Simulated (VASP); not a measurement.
**Ca3AsP: single point with r2SCAN**

The system is Ca3AsP.

```
CELL_PARAMETERS angstrom
5.33390 0.00000 0.00000
0.00000 5.33390 0.00000
0.00000 0.00000 5.33390
ATOMIC_POSITIONS crystal
Ca 0.00000 0.50000 0.50000
Ca 0.50000 0.00000 0.50000
Ca 0.50000 0.50000 0.00000
P 0.50000 0.50000 0.50000
As 0.00000 0.00000 0.00000
```

| Property | Result |
| --- | --- |
| Program | VASP 6.6.1 |
| Task | single point |
| Functional | r2SCAN |
| Potentials or basis | VASP PAW PBE potentials, release 64 (Ca_sv, P, As) |
| Cutoff | 550 eV |
| k mesh | 4 × 4 × 4 |
| Occupations | gaussian, width 0.01 eV |
| Spin | no spin polarisation |
| Dipole correction | no |
| Further INCAR settings | ALGO = Normal; EDIFF = 1e-06; NBANDS = 28 |

```yaml
Pressure: -0.2 GPa
Band_gap_on_the_k_mesh: 0.68 eV
```

Levels at points of the mesh, in eV from the valence-band top:
| k point | band 18 | band 19 | band 20 | band 21 | band 22 | band 23 |
| --- | --- | --- | --- | --- | --- | --- |
| (0.00, 0.00, 0.00) | 0.00 | 0.00 | 0.00 | 0.68 | 1.28 | 1.28 |
| (0.50, 0.00, 0.00) | -1.74 | -0.81 | -0.81 | 1.70 | 1.94 | 2.17 |
| (0.50, 0.50, 0.00) | -1.13 | -1.13 | -0.77 | 2.24 | 2.24 | 2.34 |
| (0.50, 0.50, 0.50) | -1.41 | -1.41 | -1.41 | 2.61 | 2.61 | 2.61 |

Wall time 3.6 min on 1 thread of Intel Xeon 8481C, with other jobs on the host, peak memory 0.31 GiB.

Caveat: semilocal functionals underestimate gaps, and a narrow one can read as zero; the PAW data sets were made with another functional, which shifts forces and pressure a little.
